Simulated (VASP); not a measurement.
# KI (Pm-3m) in VASP: single point with HSE06

Aim: the single point of KI with HSE06.

All numbers are computed with VASP 6.6.1; they aren't measurements. Logs are shortened: lines on timing, memory, paths and dates and some standing lists are left out, and cuts for length are marked.

## Step 1: The cell of the first run

The structure is cubic, space group Pm-3m (No. 221). The conventional cell has a = 4.291 Å, b = 4.291 Å, c = 4.291 Å, α = 90.00°, β = 90.00°, γ = 90.00°. K (site symmetry m-3m) has 8 I at 3.72 Å and 6 K at 4.29 Å within 4.9 Å. Within 4.9 Å of I (site symmetry m-3m) lie 8 K at 3.72 Å and 6 I at 4.29 Å.

## Step 2: Single point, HSE06, non-collinear spin, zero start, spin-orbit coupling

File POSCAR:

```
KI
1.0
    4.2909468193      0.0000000000      0.0000000000
    0.0000000000      4.2909468193      0.0000000000
    0.0000000000      0.0000000000      4.2909468193
K I
1 1
Direct
    0.0000000000      0.0000000000      0.0000000000
    0.5000000000      0.5000000000      0.5000000000
```

File INCAR.step1:

```
SYSTEM = KI
PREC = Accurate
ENCUT = 520
EDIFF = 1E-5
ISMEAR = 0
SIGMA = 0.01
LREAL = .False.
LASPH = .True.
NELM = 150
ALGO = Normal
ISIF = 2
LWAVE = .True.
LCHARG = .False.
MAGMOM = 0 0 0 0 0 0
LORBIT = 11
LSORBIT = .True.
GGA_COMPAT = .False.
LORBMOM = .True.
GGA = PE
NBANDS = 28
KPAR = 2
```

File INCAR.step2:

```
SYSTEM = KI
PREC = Accurate
ENCUT = 520
EDIFF = 1E-7
ISMEAR = 0
SIGMA = 0.01
LREAL = .False.
LASPH = .True.
NELM = 150
ALGO = Normal
ISIF = 2
LWAVE = .False.
LCHARG = .False.
MAGMOM = 0 0 0 0 0 0
LORBIT = 11
LSORBIT = .True.
GGA_COMPAT = .False.
LORBMOM = .True.
GGA = PE
LHFCALC = .True.
HFSCREEN = 0.2079
PRECFOCK = Normal
ISTART = 1
NBANDS = 28
KPAR = 2
```

File KPOINTS:

```
Automatic mesh
0
Gamma
  4 4 4
  0 0 0
```

Potentials or basis: VASP PAW PBE potentials, release 64 (K_sv, I).

The run is started by

```sh
cat potpaw_PBE.64/K_sv/POTCAR potpaw_PBE.64/I/POTCAR > POTCAR
cp INCAR.step1 INCAR
mpirun -np 2 vasp_ncl > vasp.out
cp INCAR.step2 INCAR
mpirun -np 2 vasp_ncl > vasp.out
```

OUTCAR:

```text
SYSTEM = KI
   PREC = Accurate
   ENCUT = 520
   EDIFF = 1E-7
   ISMEAR = 0
   LREAL = .False.
   LASPH = .True.
   NELM = 150
   ISIF = 2
   LORBIT = 11
   LSORBIT = .True.
   GGA = PE
   LHFCALC = .True.
   HFSCREEN = 0.2079
   PRECFOCK = Normal
   ISTART = 1

 ion  position               nearest neighbor table
   1  0.000  0.000  0.000-
   2  0.500  0.500  0.500-

  LATTYP: Found a simple cubic cell.
 ALAT       =     4.2909468193

  Lattice vectors:

 A1 = (   4.2909468193,   0.0000000000,   0.0000000000)
 A2 = (   0.0000000000,   4.2909468193,   0.0000000000)
 A3 = (   0.0000000000,   0.0000000000,   4.2909468193)

Analysis of symmetry for initial positions (statically):
=====================================================================
 Subroutine PRICEL returns:
 Original cell was already a primitive cell.

 Routine SETGRP: Setting up the symmetry group for a
 simple cubic supercell.

 Subroutine GETGRP returns: Found 48 space group operations
 (whereof 48 operations were pure point group operations)
 out of a pool of 48 trial point group operations.

The static configuration has the point symmetry O_h .

Analysis of symmetry for dynamics (positions and initial velocities):
=====================================================================
 Subroutine PRICEL returns:
 Original cell was already a primitive cell.

 Routine SETGRP: Setting up the symmetry group for a
 simple cubic supercell.

 Subroutine GETGRP returns: Found 48 space group operations
 (whereof 48 operations were pure point group operations)
 out of a pool of 48 trial point group operations.

The dynamic configuration has the point symmetry O_h .

Analysis of structural, dynamic, and magnetic symmetry:
=====================================================================
 Subroutine PRICEL returns:
 Original cell was already a primitive cell.

 Routine SETGRP: Setting up the symmetry group for a
 simple cubic supercell.

 Subroutine GETGRP returns: Found 48 space group operations
 (whereof 48 operations were pure point group operations)
 out of a pool of 48 trial point group operations.

The overall configuration has the point symmetry O_h .

 Subroutine INISYM returns: Found 48 space group operations
 (whereof 48 operations are pure point group operations),
 and found     1 'primitive' translations

----------------------------------------------------------------------------------------

                                     Primitive cell

  volume of cell :      79.0059

  direct lattice vectors                    reciprocal lattice vectors
     4.290946819  0.000000000  0.000000000     0.233048798  0.000000000  0.000000000
     0.000000000  4.290946819  0.000000000     0.000000000  0.233048798  0.000000000
     0.000000000  0.000000000  4.290946819     0.000000000  0.000000000  0.233048798

  length of vectors
     4.290946819  4.290946819  4.290946819     0.233048798  0.233048798  0.233048798

  position of ions in fractional coordinates (direct lattice)
     0.000000000  0.000000000  0.000000000
     0.500000000  0.500000000  0.500000000

  ion indices of the primitive-cell ions
   primitive index   ion index
                 1           1
                 2           2

----------------------------------------------------------------------------------------

 KPOINTS: Automatic mesh

Automatic generation of k-mesh.
 Grid dimensions read from file:
 generate k-points for:    4    4    4

 Generating k-lattice:

  Cartesian coordinates                     Fractional coordinates (reciprocal lattice)
     0.058262200  0.000000000  0.000000000     0.250000000  0.000000000  0.000000000
     0.000000000  0.058262200  0.000000000     0.000000000  0.250000000  0.000000000
     0.000000000  0.000000000  0.058262200     0.000000000  0.000000000  0.250000000

  Length of vectors
     0.058262200  0.058262200  0.058262200

  Shift w.r.t. Gamma in fractional coordinates (k-lattice)
     0.000000000  0.000000000  0.000000000

 Subroutine IBZKPT returns following result:
 ===========================================

 Found     10 irreducible k-points:

 Following reciprocal coordinates:
[... 40 lines left out ...]
   NELECT =      16.0000    total number of electrons
   NUPDOWN=      -1.0000    fix difference up-down
   EMIN   =  10.00;   EMAX   =-10.00  energy-range for DOS
   EFERMI =   0.00;   METHOD = LEGACY
   ISMEAR =     0;   SIGMA  =   0.01  broadening in eV -4-tet -1-fermi 0-gaus
   EFERMI_NEDOS =   21; number of points for ismear=-14 and -15
   IALGO  =     38    algorithm
   IMIX   =      1    mixing-type and parameters
     AMIX     =   0.40;   BMIX     =  1.00
     AMIX_MAG =   1.60;   BMIX_MAG =  1.00
  volume/ion in A,a.u.               =      39.50       266.58
  Fermi-wavevector in a.u.,A,eV,Ry     =   0.961380  1.816745 12.575202  0.924251
  Thomas-Fermi vector in A             =   2.090747
   LORBIT       =     11    0 simple, 1 ext, 2 COOP (PROOUT), +10 PAW based schemes
   GGA     = PE    functional components
   LHFCALC =     T    Hartree Fock is set to
   PRECFOCK=normal    Normal, Fast or Accurate (Low or Medium for compatibility)
   ENCUT4O =  -1.0   cutoff for four orbital integrals eV
   NKREDX  =     1    reduce k-point grid by
   NKREDY  =     1    reduce k-point grid by
   NKREDZ  =     1    reduce k-point grid by
   AEXX    =    0.2500 exact exchange contribution
   HFSCREEN=    0.2079 screening length (either q_TF or 0.3 A-1)
   HFSCREENC=   0.2079 screening length for correlation (either q_TF or 0.3 A-1)
   ENCUTFOCK=  -1.0 apply spherical cutoff to Coloumb kernel
   IVDW    =     0    specifies the selected vdW correction
   LEPSILON=     F    determine dielectric tensor
   LRPA    =     F    only Hartree local field effects (RPA)
 Gauss-broadening in eV      SIGMA  =   0.01
  energy-cutoff  :      520.00
  volume of cell :       79.01
 maximum number of plane-waves:      4352
 NGX is ok and might be reduce to    32

 number of electron      16.0000003 magnetization       0.0000000      0.0000000      0.0000000

 number of electron      16.0000003 magnetization      -0.0000000     -0.0000000     -0.0000000

 Free energy of the ion-electron system (eV)
  ---------------------------------------------------
  ext. energy  EPLUGINS =         0.00000000
  ---------------------------------------------------
  free energy    TOTEN  =        -6.37847404 eV

  energy without entropy =       -6.37847404  energy(sigma->0) =       -6.37847404

 E-fermi :   0.3397     XC(G=0):  -6.4662

 val. band max:        0.2772792645   @ k =   0.5000   0.5000   0.0000
 cond. band min:       4.5069501185   @ k =   0.0000   0.0000   0.0000
 fundamental gap:      4.2296708540
 Fermi energy:         0.3396984304

 k-point     1 :       0.0000    0.0000    0.0000
  band No.  band energies     occupation
      1     -31.5640      1.00000
      2     -31.5640      1.00000
      3     -13.8496      1.00000
      4     -13.8496      1.00000
      5     -13.5701      1.00000
      6     -13.5701      1.00000
[... 299 lines left out ...]
     27      10.6599      0.00000
     28      10.6599      0.00000

------------------------ aborting loop because EDIFF is reached ----------------------------------------

  FORCE on cell =-STRESS in cart. coord.  units (eV):
  Direction    XX          YY          ZZ          XY          YZ          ZX
  --------------------------------------------------------------------------------------
  -------------------------------------------------------------------------------------
  Total        0.1568890      0.1568890      0.1568890      0.0000000     -0.0000000      0.0000000
  in kB        3.1815852      3.1815852      3.1815852      0.0000000     -0.0000000      0.0000000
  external PRESSURE =       3.1815852 kB  Pullay stress =       0.0000000 kB

 VOLUME and BASIS-vectors are now :
 -----------------------------------------------------------------------------
  energy-cutoff  :      520.00
  volume of cell :       79.01
      direct lattice vectors                 reciprocal lattice vectors
     4.290946819  0.000000000  0.000000000     0.233048798  0.000000000  0.000000000
     0.000000000  4.290946819  0.000000000     0.000000000  0.233048798  0.000000000
     0.000000000  0.000000000  4.290946819     0.000000000  0.000000000  0.233048798

 POSITION                                       TOTAL-FORCE (eV/Angst)
 -----------------------------------------------------------------------------------
      0.00000      0.00000      0.00000         0.000000      0.000000      0.000000
      2.14547      2.14547      2.14547         0.000000      0.000000      0.000000
 -----------------------------------------------------------------------------------
    total drift:                               -0.000001     -0.000001     -0.000001

  FREE ENERGIE OF THE ION-ELECTRON SYSTEM (eV)
  ---------------------------------------------------
  free  energy   TOTEN  =        -6.3784740405 eV

  energy  without entropy=       -6.3784740405  energy(sigma->0) =       -6.37847404

 orbital moment (x)

 # of ion     p       d       tot
 ----------------------------------------
  1         0.000   0.000   0.000
  2        -0.000   0.000  -0.000
 ----------------------------------------
           -0.000   0.000  -0.000

 orbital moment (y)

 # of ion     p       d       tot
 ----------------------------------------
  1        -0.000  -0.000  -0.000
  2        -0.000  -0.000  -0.000
 ----------------------------------------
           -0.000  -0.000  -0.000

 orbital moment (z)

 # of ion     p       d       tot
 ----------------------------------------
  1        -0.000   0.000   0.000
  2         0.000   0.000   0.000
 ----------------------------------------
            0.000   0.000   0.000

 Spin-Orbit-Coupling matrix elements

 Ion:    1  E_soc:     -0.0079606
 l=   1
     0.0000000    -0.0013256    -0.0013256
    -0.0013256     0.0000000    -0.0013256
    -0.0013256    -0.0013256     0.0000000
 l=   2
     0.0000000    -0.0000002     0.0000000    -0.0000002    -0.0000009
    -0.0000002     0.0000000    -0.0000007    -0.0000002    -0.0000002
     0.0000000    -0.0000007     0.0000000    -0.0000007     0.0000000
    -0.0000002    -0.0000002    -0.0000007     0.0000000    -0.0000002
    -0.0000009    -0.0000002     0.0000000    -0.0000002     0.0000000
 l=   3
     0.0000000     0.0000000     0.0000000     0.0000000     0.0000000     0.0000000     0.0000000
     0.0000000     0.0000000     0.0000000     0.0000000     0.0000000     0.0000000     0.0000000
     0.0000000     0.0000000     0.0000000     0.0000000     0.0000000     0.0000000     0.0000000
     0.0000000     0.0000000     0.0000000     0.0000000     0.0000000     0.0000000     0.0000000
     0.0000000     0.0000000     0.0000000     0.0000000     0.0000000     0.0000000     0.0000000
     0.0000000     0.0000000     0.0000000     0.0000000     0.0000000     0.0000000     0.0000000
     0.0000000     0.0000000     0.0000000     0.0000000     0.0000000     0.0000000     0.0000000

 Ion:    2  E_soc:     -0.2392601
 l=   1
     0.0000000    -0.0398665    -0.0398665
    -0.0398665     0.0000000    -0.0398665
    -0.0398665    -0.0398665     0.0000000
 l=   2
     0.0000000     0.0000005     0.0000000     0.0000005    -0.0000107
     0.0000005     0.0000000    -0.0000080     0.0000005    -0.0000027
     0.0000000    -0.0000080     0.0000000    -0.0000080     0.0000000
     0.0000005     0.0000005    -0.0000080     0.0000000    -0.0000027
    -0.0000107    -0.0000027     0.0000000    -0.0000027     0.0000000
 l=   3
     0.0000000     0.0000000     0.0000000     0.0000000     0.0000000     0.0000000     0.0000000
     0.0000000     0.0000000     0.0000000     0.0000000     0.0000000     0.0000000     0.0000000
     0.0000000     0.0000000     0.0000000     0.0000000     0.0000000     0.0000000     0.0000000
     0.0000000     0.0000000     0.0000000     0.0000000     0.0000000     0.0000000     0.0000000
     0.0000000     0.0000000     0.0000000     0.0000000     0.0000000     0.0000000     0.0000000
     0.0000000     0.0000000     0.0000000     0.0000000     0.0000000     0.0000000     0.0000000
     0.0000000     0.0000000     0.0000000     0.0000000     0.0000000     0.0000000     0.0000000

 total charge

# of ion       s       p       d       tot
------------------------------------------
    1        1.956   5.622   0.016   7.594
    2        1.494   2.929   0.002   4.425
--------------------------------------------------
tot          3.450   8.551   0.018  12.019

 magnetization (x)

# of ion       s       p       d       tot
------------------------------------------
    1        0.000   0.000  -0.000  -0.000
    2        0.000   0.000  -0.000  -0.000
--------------------------------------------------
tot          0.000   0.000  -0.000  -0.000

 magnetization (y)

# of ion       s       p       d       tot
------------------------------------------
    1       -0.000   0.000   0.000   0.000
    2        0.000   0.000   0.000   0.000
--------------------------------------------------
tot         -0.000   0.000   0.000   0.000

 magnetization (z)

# of ion       s       p       d       tot
------------------------------------------
    1        0.000  -0.000   0.000   0.000
    2       -0.000   0.000   0.000   0.000
--------------------------------------------------
tot         -0.000   0.000   0.000   0.000
```

It took 21 min on 2 MPI ranks of Intel Xeon Platinum 8259CL at 2.50GHz (Skylake/Cascade Lake), shared host; peak memory 0.44 GiB.

What came out:

```
Free energy                                           : -6.3785 eV
Pressure                                              : 0.3 GPa
Net moment                                            : 0.00 μB per cell
Valence electrons inside the program's atomic spheres : K 7.59; I 4.42
```

Moments on the atoms (μB; x, y, z):
```
K   0.00 0.00 0.00
I   0.00 0.00 0.00
```

Caveat: the k points lie up to 0.37 Å⁻¹ apart; the structure was generated, so it needn't be the stable form of KI; the PAW data sets were made with another functional, which shifts forces and pressure a little.
